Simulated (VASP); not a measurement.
Write the native input for VASP 6.6.1 that does the following.

```
Task                   : single point
Functional             : RPBE
Potentials or basis    : VASP PAW PBE potentials, release 64 (Pt)
Cutoff                 : 500 eV
k mesh                 : 16 × 16 × 16
Occupations            : gaussian, width 0.1 eV
Spin                   : no spin polarisation
Dipole correction      : no
Further INCAR settings : ALGO = Normal; EDIFF = 1e-06; NBANDS = 11
```

The structure of Pt lies in POSCAR:

```
Pt
1.0
    0.0000000000      1.9960451443      1.9960451443
    1.9960451443      0.0000000000      1.9960451443
    1.9960451443      1.9960451443      0.0000000000
Pt
1
Direct
    0.0000000000      0.0000000000      0.0000000000
```

These files were run (other wordings do the same):

INCAR

```
PREC = Accurate ; ENCUT = 500
EDIFF = 1E-6 ; ISMEAR = 0
SIGMA = 0.1 ; LREAL = F
LASPH = T ; NELM = 120
ALGO = Normal ; ISIF = 2
LWAVE = F ; LCHARG = T
GGA = RP ; LELF = T
LVHAR = T ; NBANDS = 11
GGA_COMPAT = F
```

KPOINTS

```
regular mesh
0
Gamma
  16 16 16
```

Potentials or basis: VASP PAW PBE potentials, release 64 (Pt).

The run is started by

```bash
$ cat potpaw_PBE.64/Pt/POTCAR > POTCAR
$ mpirun -np 1 vasp_std > vasp.out
```

Results of the run:

```json
{
 "Pressure": "-0.4 GPa",
 "Band gap on the k mesh": "zero (bands 5 and 6 overlap by 2.03 eV)"
}
```

Caveat: the PAW data sets were made with another functional, which shifts forces and pressure a little; spin-orbit coupling is left out, which moves the levels of the heavy elements.

It took 22 s on 1 thread of Intel Xeon 8481C, on a shared host, peak memory 0.16 GiB.
